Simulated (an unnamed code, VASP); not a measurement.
**Two plane-wave programs on AlCo2**

INCAR

```
PREC     = Accurate       # precision mode
ENCUT    = 690            # plane-wave cutoff, eV
EDIFF    = 1E-6           # SCF threshold, eV
ISMEAR   = 0              # smearing method
SIGMA    = 0.1            # smearing width, eV
LREAL    = F              # projectors in reciprocal space
LASPH    = T              # aspherical terms in the spheres
NELM     = 200            # most SCF steps
ALGO     = Normal         # electronic algorithm
ISIF     = 2              # what is computed and relaxed
LWAVE    = F              # write WAVECAR
LCHARG   = F              # write CHGCAR
ISPIN    = 2              # spin polarisation
MAGMOM   = 0 0 3 3 3 3    # initial moments
LORBIT   = 11             # projections on sites
LMAXMIX  = 4              # l up to which the mixer works
GGA      = PE             # functional
NBANDS   = 50             # bands
GGA_COMPAT= F
```

Contents of KPOINTS:

```
regular mesh
0
Gamma
  4 4 4
```

Contents of POSCAR:

```
AlCo2
1.0
    0.0000000000      3.3039416700      3.3039416700
    3.3039416700      0.0000000000      3.3039416700
    3.3039416700      3.3039416700      0.0000000000
Al Co
2 4
Direct
    0.0000000000      0.0000000000      0.0000000000
    0.2500000000      0.2500000000      0.2500000000
    0.6250000000      0.6250000000      0.6250000000
    0.1250000000      0.6250000000      0.6250000000
    0.6250000000      0.6250000000      0.1250000000
    0.6250000000      0.1250000000      0.6250000000
```

Input for the unnamed code:

```yaml
crystal:
  lattice:
    - [0.0, 3.30394167, 3.30394167]
    - [3.30394167, 0.0, 3.30394167]
    - [3.30394167, 3.30394167, 0.0]
  atoms:
    - { symbol: Al, position: [0.0, 0.0, 0.0] }
    - { symbol: Al, position: [0.25, 0.25, 0.25] }
    - { symbol: Co, position: [0.625, 0.625, 0.625], spin: 3.0 }
    - { symbol: Co, position: [0.125, 0.625, 0.625], spin: 3.0 }
    - { symbol: Co, position: [0.625, 0.625, 0.125], spin: 3.0 }
    - { symbol: Co, position: [0.625, 0.125, 0.625], spin: 3.0 }
basis:
  ecutwfc: 420
kpoints:
  mp_grid: { grid: [4, 4, 4] }
hamiltonian:
  xc: pbe
scf:
  occupations: { method: gaussian, width: 0.1 }
  lower_state_search: "off"
output:
  forces: true
  stress: true
  eigenvalues: true
  populations: true
magnetization:
  spin_polarized: true
```

Change from the starting cell: species swapped into the TbRh2 type (Fd-3m, No. 227).

Alike in both runs: task single point; functional PBE; k mesh 4 × 4 × 4; occupations gaussian, width 0.1 eV; collinear spin.

|  | VASP | unnamed code |
| --- | --- | --- |
| version | VASP 6.6.1 | unnamed code |
| potentials or method | VASP PAW PBE potentials, release 64 (Al, Co_sv) | scalar-relativistic, plane waves, PAW |
| plane-wave cutoff (eV) | 690 | 420 |
| valence electrons in the cell | 74 | 74 |

|  | VASP | unnamed code | unnamed code less VASP |
| --- | --- | --- | --- |
| gap on the k mesh at the Fermi level (eV) | none | none | - |
| pressure (GPa) | 0.3 | 1.2 | +0.93 |
| net moment per atom (μB) | 0.68 | 0.69 | +0.007 |
| size of the moment on the site where the two differ most (μB) | 0.01 | 0.04 | +0.027 |

Site moments also hang on the region over which each program counts them. A gap of «none» marks a metal or a gap that the smearing closes. With one functional, cell and mesh, what is left measures potentials, basis and numerics.

The k mesh is coarse, so the values compare programs but aren't converged.

Cost of the runs:

|  | unnamed code | VASP |
| --- | --- | --- |
| wall time | 6 s | not given |
| run on | 1 thread | 1 core |
| processor | Arm Neoverse V2 | Intel Xeon Platinum 8375C (Ice Lake) |
| launch command | `dft run input.yaml --threads 1 --pin off --max-ram 2560MiB --backend cpu --events-out ev --progress --plain --runs-dir out` | `mpirun -np 1 vasp_std > vasp.out` |

Each time is that of a single run on a shared host, so it is rough. A time includes anything else that the run computed. The unnamed code was a development build.
